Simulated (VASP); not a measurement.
# W2Se3S (an interface model) in VASP: single point with PBEsol+D3(BJ)

Aim: the single point of W2Se3S (an interface model) with PBEsol+D3(BJ).

Program: VASP 6.6.1. These are calculated values, not measurements. Logs are shortened: lines on timing, memory, paths and dates and some standing lists are left out, and cuts for length are marked.

## (1) The cell of the first run

The cell holds layers of an interface, 6 atoms: a = 3.211 Å, b = 3.211 Å, c = 24.760 Å, α = 90.00°, β = 90.00°, γ = 120.00°.

## (2) Single point, PBEsol+D3(BJ)

The input, INCAR:

```
SYSTEM = W2Se3S
  PREC = Accurate
  ENCUT = 400
  EDIFF = 1E-6
  ISMEAR = 0
  SIGMA = 0.04
  LREAL = .False.
  LASPH = .True.
  NELM = 120
  ALGO = Normal
  ISIF = 2
  LWAVE = .False.
  LCHARG = .False.
  LDIPOL = .True.
  IDIPOL = 3
  DIPOL = 0.5 0.5 0.502
  GGA = PS
  IVDW = 12
  NBANDS = 35
  GGA_COMPAT = .False.
  NELMDL = -8
```

The input, KPOINTS:

```
Automatic mesh
0
Gamma
  12 12 1
  0 0 0
```

The input, POSCAR:

```
W2Se3S
1.0
    3.2108324011      0.0000000000      0.0000000000
   -1.6054162005      2.7806624266      0.0000000000
    0.0000000000      0.0000000000     24.7600000000
Se W S
3 2 1
Direct
    0.6666666667      0.3333333333      0.3064102722
    0.6666666667      0.3333333333      0.4429161228
    0.0000000000      0.0000000000      0.5631913847
    0.3333333333      0.6666666667      0.3747479759
    0.3333333333      0.6666666667      0.6317468328
    0.0000000000      0.0000000000      0.6935076055
```

Potentials or basis: VASP PAW PBE potentials, release 64 (Se, W_sv, S).

On the command line:

```console
$ cat potpaw_PBE.64/Se/POTCAR potpaw_PBE.64/W_sv/POTCAR potpaw_PBE.64/S/POTCAR > POTCAR
$ mpirun -np 1 vasp_std > vasp.out
```

OUTCAR:

```text
SYSTEM = W2Se3S
   PREC = Accurate
   ENCUT = 400
   EDIFF = 1E-6
   ISMEAR = 0
   LREAL = .False.
   LASPH = .True.
   NELM = 120
   ISIF = 2
   GGA = PS
   IVDW = 12
   NELMDL = -8
 IVDW          = 12

 ion  position               nearest neighbor table
   1  0.667  0.333  0.306-   4 2.51   4 2.51   4 2.51
   2  0.667  0.333  0.443-   4 2.51   4 2.51   4 2.51
   3  0.000  0.000  0.563-   5 2.51   5 2.51   5 2.51
   4  0.333  0.667  0.375-   2 2.51   2 2.51   2 2.51   1 2.51   1 2.51   1 2.51
   5  0.333  0.667  0.632-   6 2.40   6 2.40   6 2.40   3 2.51   3 2.51   3 2.51
   6  0.000  0.000  0.694-   5 2.40   5 2.40   5 2.40

  LATTYP: Found a hexagonal cell.
 ALAT       =     3.2108324011
 C/A-ratio  =     7.7113959581

  Lattice vectors:

 A1 = (   3.2108324011,   0.0000000000,   0.0000000000)
 A2 = (  -1.6054162005,   2.7806624266,   0.0000000000)
 A3 = (   0.0000000000,   0.0000000000,  24.7600000000)

Analysis of symmetry for initial positions (statically):
=====================================================================
 Subroutine PRICEL returns:
 Original cell was already a primitive cell.

 Routine SETGRP: Setting up the symmetry group for a
 hexagonal supercell.

 Subroutine GETGRP returns: Found  6 space group operations
 (whereof  6 operations were pure point group operations)
 out of a pool of 24 trial point group operations.

The static configuration has the point symmetry C_3v.

Analysis of symmetry for dynamics (positions and initial velocities):
=====================================================================
 Subroutine PRICEL returns:
 Original cell was already a primitive cell.

 Routine SETGRP: Setting up the symmetry group for a
 hexagonal supercell.

 Subroutine GETGRP returns: Found  6 space group operations
 (whereof  6 operations were pure point group operations)
 out of a pool of 24 trial point group operations.

The dynamic configuration has the point symmetry C_3v.

 Subroutine INISYM returns: Found  6 space group operations
 (whereof  6 operations are pure point group operations),
 and found     1 'primitive' translations

----------------------------------------------------------------------------------------

                                     Primitive cell

  volume of cell :     221.0632

  direct lattice vectors                    reciprocal lattice vectors
     3.210832401  0.000000000  0.000000000     0.311445717  0.179813269  0.000000000
    -1.605416200  2.780662427  0.000000000     0.000000000  0.359626537  0.000000000
     0.000000000  0.000000000 24.760000000     0.000000000  0.000000000  0.040387722

  length of vectors
     3.210832401  3.210832401 24.760000000     0.359626537  0.359626537  0.040387722

  position of ions in fractional coordinates (direct lattice)
     0.666666667  0.333333333  0.306410272
     0.666666667  0.333333333  0.442916123
     0.000000000  0.000000000  0.563191385
     0.333333333  0.666666667  0.374747976
     0.333333333  0.666666667  0.631746833
     0.000000000  0.000000000  0.693507606

  ion indices of the primitive-cell ions
   primitive index   ion index
                 1           1
                 2           2
                 3           3
                 4           4
                 5           5
                 6           6

----------------------------------------------------------------------------------------

 KPOINTS: Automatic mesh

Automatic generation of k-mesh.
 Grid dimensions read from file:
 generate k-points for:   12   12    1

 Generating k-lattice:

  Cartesian coordinates                     Fractional coordinates (reciprocal lattice)
     0.025953810  0.014984439  0.000000000     0.083333333 -0.000000000  0.000000000
     0.000000000  0.029968878  0.000000000     0.000000000  0.083333333  0.000000000
     0.000000000  0.000000000  0.040387722     0.000000000  0.000000000  1.000000000

  Length of vectors
     0.029968878  0.029968878  0.040387722

  Shift w.r.t. Gamma in fractional coordinates (k-lattice)
     0.000000000  0.000000000  0.000000000

 Subroutine IBZKPT returns following result:
 ===========================================

 Found     19 irreducible k-points:

 Following reciprocal coordinates:
            Coordinates               Weight
  0.000000  0.000000  0.000000      1.000000
  0.083333  0.000000  0.000000      6.000000
  0.166667 -0.000000  0.000000      6.000000
  0.250000 -0.000000  0.000000      6.000000
  0.333333  0.000000  0.000000      6.000000
  0.416667  0.000000  0.000000      6.000000
[... 11 lines left out ...]
  0.333333  0.250000  0.000000     12.000000
  0.333333  0.333333  0.000000      2.000000
   k-points           NKPTS =     19   k-points in BZ     NKDIM =     19   number of bands    NBANDS=     35
   number of dos      NEDOS =    301   number of ions     NIONS =      6
   total plane-waves  NPLWV =  93312
   dimension x,y,z NGX =    24 NGY =   24 NGZ =  162
   dimension x,y,z NGXF=    48 NGYF=   48 NGZF=  324
   ions per type =               3   2   1
   NGX,Y,Z   is equivalent  to a cutoff of  12.43, 12.43, 10.88 a.u.
   NGXF,Y,Z  is equivalent  to a cutoff of  24.85, 24.85, 21.75 a.u.
 SYSTEM =  W2Se3S
   PREC   = accura    normal or accurate (medium, high low for compatibility)
   ISTART =      0    job   : 0-new  1-cont  2-samecut
   ICHARG =      2    charge: 1-file 2-atom 10-const
   ISPIN  =      1    spin polarized calculation?
   LNONCOLLINEAR =      F non collinear calculations
   LSORBIT =      F    spin-orbit coupling
   LASPH  =      T    aspherical Exc in radial PAW
   ENCUT  =  400.0 eV  29.40 Ry    5.42 a.u.   5.24  5.24 40.38*2*pi/ulx,y,z
   NELM   =    120;   NELMIN=  2; NELMDL= -8     # of ELM steps
   EDIFF  = 0.1E-05   stopping-criterion for ELM
   LREAL  =      F    real-space projection
   EDIFFG = 0.1E-04   stopping-criterion for IOM
   NSW    =      0    number of steps for IOM
   IBRION =     -1    ionic relax: 0-MD 1-quasi-New 2-CG
   NFREE  =      0    steps in history (QN), initial steepest desc. (CG)
   ISIF   =      2    stress and relaxation
   ISYM   =      2    0-nonsym 1-usesym 2-fastsym
   POTIM  = 0.5000    time-step for ionic-motion
   TEBEG  =    0.0;   TEEND  =   0.0 temperature during run
   PSTRESS=    0.0 pullay stress
   NELECT =      52.0000    total number of electrons
   NUPDOWN=      -1.0000    fix difference up-down
   EMIN   =  10.00;   EMAX   =-10.00  energy-range for DOS
   EFERMI =   0.00;   METHOD = LEGACY
   ISMEAR =     0;   SIGMA  =   0.04  broadening in eV -4-tet -1-fermi 0-gaus
   EFERMI_NEDOS =   21; number of points for ismear=-14 and -15
   IALGO  =     38    algorithm
   IMIX   =      4    mixing-type and parameters
     AMIX     =   0.40;   BMIX     =  1.00
     AMIX_MAG =   1.60;   BMIX_MAG =  1.00
  volume/ion in A,a.u.               =      36.84       248.63
  Fermi-wavevector in a.u.,A,eV,Ry     =   1.010579  1.909718 13.895231  1.021271
  Thomas-Fermi vector in A             =   2.143577
   LORBIT       =      0    0 simple, 1 ext, 2 COOP (PROOUT), +10 PAW based schemes
   GGA     = PS    functional components
   LHFCALC =     F    Hartree Fock is set to
   AEXX    =    0.0000 exact exchange contribution
   IVDW    =    12    specifies the selected vdW correction
   LEPSILON=     F    determine dielectric tensor
   LRPA    =     F    only Hartree local field effects (RPA)
 non-spin polarized calculation
 Gauss-broadening in eV      SIGMA  =   0.04
  energy-cutoff  :      400.00
  volume of cell :      221.06
 maximum number of plane-waves:      4040
 NGX is ok and might be reduce to    24
   NGX = 11   NGY = 11   NGZ = 81

 dipolmoment           0.000000      0.000000     -0.000035 electrons x Angstroem

 number of electron      52.0000012 magnetization

 dipolmoment           0.000000      0.000000      0.032656 electrons x Angstroem

 Free energy of the ion-electron system (eV)
  ---------------------------------------------------
  ext. energy  EPLUGINS =         0.00000000
  ---------------------------------------------------
  free energy    TOTEN  =       -47.37776613 eV

  energy without entropy =      -47.37776613  energy(sigma->0) =      -47.37776613

 E-fermi :   1.1636     XC(G=0):  -6.1031

 val. band max:        0.8635056608   @ k =   0.0000   0.0000   0.0000
 cond. band min:       2.1822316964   @ k =   0.1667   0.1667   0.0000
 fundamental gap:      1.3187260356
 Fermi energy:         1.1636036404

 k-point     1 :       0.0000    0.0000    0.0000
  band No.  band energies     occupation
      1     -73.2589      2.00000
      2     -73.1834      2.00000
      3     -37.5343      2.00000
      4     -37.4994      2.00000
      5     -37.3629      2.00000
      6     -37.3629      2.00000
[... 27 lines left out ...]
     34       4.0939      0.00000
     35       5.2875      0.00000

 k-point     2 :       0.0833    0.0000    0.0000
  band No.  band energies     occupation
      1     -73.2579      2.00000
      2     -73.1824      2.00000
      3     -37.5304      2.00000
      4     -37.4954      2.00000
      5     -37.3840      2.00000
      6     -37.3678      2.00000
[... 27 lines left out ...]
     34       4.1405      0.00000
     35       5.5232      0.00000

 k-point     3 :       0.1667   -0.0000    0.0000
  band No.  band energies     occupation
      1     -73.2552      2.00000
      2     -73.1797      2.00000
      3     -37.5197      2.00000
      4     -37.4844      2.00000
      5     -37.4411      2.00000
      6     -37.3812      2.00000
[... 27 lines left out ...]
     34       4.5565      0.00000
     35       5.9526      0.00000
[... 533 lines left out ...]
 k-point    18 :       0.3333    0.2500    0.0000
  band No.  band energies     occupation
      1     -73.2426      2.00000
      2     -73.1671      2.00000
      3     -37.6165      2.00000
      4     -37.5320      2.00000
      5     -37.5242      2.00000
      6     -37.4704      2.00000
[... 27 lines left out ...]
     34       5.8580      0.00000
     35       6.2674      0.00000

 k-point    19 :       0.3333    0.3333    0.0000
  band No.  band energies     occupation
      1     -73.2421      2.00000
      2     -73.1666      2.00000
      3     -37.5925      2.00000
      4     -37.5609      2.00000
      5     -37.5076      2.00000
      6     -37.4781      2.00000
[... 27 lines left out ...]
     34       6.0593      0.00000
     35       6.0655      0.00000

------------------------ aborting loop because EDIFF is reached ----------------------------------------

 vacuum level on the upper side and lower side of the slab       (xc-potential included)         0.230        -0.334

 Edisp (eV)   -2.18830

 E8    (eV) :    -1.4895

  FORCE on cell =-STRESS in cart. coord.  units (eV):
  Direction    XX          YY          ZZ          XY          YZ          ZX
  --------------------------------------------------------------------------------------
  -------------------------------------------------------------------------------------
  Total       0.21253     0.21253     0.30509     0.00000     0.00000    -0.00000
  in kB       1.54032     1.54032     2.21116     0.00000     0.00000    -0.00000
  external pressure =        1.76 kB  Pullay stress =        0.00 kB

 VOLUME and BASIS-vectors are now :
 -----------------------------------------------------------------------------
  energy-cutoff  :      400.00
  volume of cell :      221.06
      direct lattice vectors                 reciprocal lattice vectors
     3.210832401  0.000000000  0.000000000     0.311445717  0.179813269  0.000000000
    -1.605416200  2.780662427  0.000000000     0.000000000  0.359626537  0.000000000
     0.000000000  0.000000000 24.760000000     0.000000000  0.000000000  0.040387722

 POSITION                                       TOTAL-FORCE (eV/Angst)
 -----------------------------------------------------------------------------------
      1.60542      0.92689      7.58672         0.000000     -0.000000     -0.066754
      1.60542      0.92689     10.96660         0.000000     -0.000000      0.064564
      0.00000      0.00000     13.94462         0.000000      0.000000     -0.061588
     -0.00000      1.85377      9.27876        -0.000000     -0.000000     -0.000878
     -0.00000      1.85377     15.64205        -0.000000      0.000000      0.039183
      0.00000      0.00000     17.17125        -0.000000     -0.000000      0.025473
 -----------------------------------------------------------------------------------
    total drift:                                0.000000     -0.000000      0.000432

  FREE ENERGIE OF THE ION-ELECTRON SYSTEM (eV)
  ---------------------------------------------------
  free  energy   TOTEN  =       -49.5660709223 eV

  energy  without entropy=      -49.5660709223  energy(sigma->0) =      -49.56607092

 vacuum level on the upper side and lower side of the slab         6.418         5.760
```

Wall time 3.2 min (1 thread of Intel Xeon 8481C, shared host); peak memory 0.35 GiB.

Results:

* Free energy: -49.5661 eV
* Largest force: 0.067 eV/Å
* Band gap on the k mesh: 1.32 eV (least direct gap 1.74 eV)
* Dispersion energy per atom: -0.365 eV

Forces in eV/Å, atoms in the order of the input:
```
Se   0.000  0.000 -0.067
Se   0.000  0.000  0.065
Se   0.000  0.000 -0.062
W    0.000  0.000 -0.001
W    0.000  0.000  0.039
S    0.000  0.000  0.025
```

Caveat: the PAW data sets were made with another functional, which shifts forces and pressure a little; spin-orbit coupling is left out, which moves the levels of the heavy elements.
